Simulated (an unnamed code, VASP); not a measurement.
# K2S in VASP and in the unnamed code

POSCAR

```
K2S
1.0
    0.0000000000      3.7027186978      3.7027186978
    3.7027186978      0.0000000000      3.7027186978
    3.7027186978      3.7027186978      0.0000000000
K S
2 1
Direct
    0.2500000000      0.2500000000      0.2500000000
    0.7500000000      0.7500000000      0.7500000000
    0.0000000000      0.0000000000      0.0000000000
```

INCAR.step1

```
SYSTEM = K2S
  ALGO = Normal
  EDIFF = 1E-5
  ENCUT = 400
  GGA = PE
  GGA_COMPAT = .False.
  ISIF = 2
  ISMEAR = 0
  LASPH = .True.
  LREAL = .False.
  LWAVE = .True.
  NBANDS = 19
  NELM = 120
  PREC = Accurate
  SIGMA = 0.01
```

INCAR.step2

```
SYSTEM = K2S
  ALGO = Normal
  EDIFF = 1E-6
  ENCUT = 400
  GGA = PE
  GGA_COMPAT = .False.
  HFSCREEN = 0.2079
  ISIF = 2
  ISMEAR = 0
  ISTART = 1
  LASPH = .True.
  LCHARG = .True.
  LELF = .True.
  LHFCALC = .True.
  LREAL = .False.
  LVHAR = .True.
  LWAVE = .False.
  NBANDS = 19
  NELM = 120
  PREC = Accurate
  PRECFOCK = Normal
  SIGMA = 0.01
```

Contents of KPOINTS:

```
k-points
0
Gamma
  4 4 4
  0 0 0
```

Input for the unnamed code:

```yaml
crystal:
  lattice:
    - [0.0, 3.7027186978, 3.7027186978]
    - [3.7027186978, 0.0, 3.7027186978]
    - [3.7027186978, 3.7027186978, 0.0]
  atoms:
    - { symbol: K, position: [0.25, 0.25, 0.25] }
    - { symbol: K, position: [0.75, 0.75, 0.75] }
    - { symbol: S, position: [0.0, 0.0, 0.0] }
kpoints:
  mp_grid: { grid: [4, 4, 4] }
hamiltonian:
  xc: hse06
scf:
  occupations: { method: fixed }
  n_extra_bands: 4
output:
  forces: true
  stress: true
  eigenvalues: true
  write_density: true
  write_potential: true
  elf: true
  volumetric_format: npy
```

Alike in both runs: task single point; functional HSE06; k mesh 4 × 4 × 4; no spin polarisation.

|  | VASP | unnamed code |
| --- | --- | --- |
| version | VASP 6.6.1 | unnamed code |
| potentials or method | VASP PAW PBE potentials, release 64 (K_sv, S) | plane waves, PAW |
| plane-wave cutoff (eV) | 400 | 420 |
| occupations | gaussian, width 0.01 eV | fixed |
| valence electrons in the cell | 24 | 24 |

The unnamed code gave:

| Quantity | Value |
| --- | --- |
| gap on the k mesh at the Fermi level (eV) | 3.31 |
| pressure (GPa) | 0.1 |

**Question.** Which values does VASP return?

**Answer.** gap on the k mesh at the Fermi level (eV): 3.31; pressure (GPa): 0.2.

The unnamed code's warnings: stress exchange threshold loose, stress scf threshold loose.

Run times:

|  | VASP | unnamed code |
| --- | --- | --- |
| wall time | not given | 10 s |
| run on | 1 core | 4 threads |
| processor | AMD EPYC 7R13 (Zen 3) | not recorded |
| launch command | `mpirun -np 1 vasp_std > vasp.out` | `dft run input.yaml --threads 4 --pin off --max-ram 3686MiB --backend cpu --events-out ev --progress --plain --runs-dir out` |

Each time is that of a single run on a host shared with other jobs, which can slow it. A time includes anything else that the run computed. The unnamed code was a development build. These times show the scale of the cost.
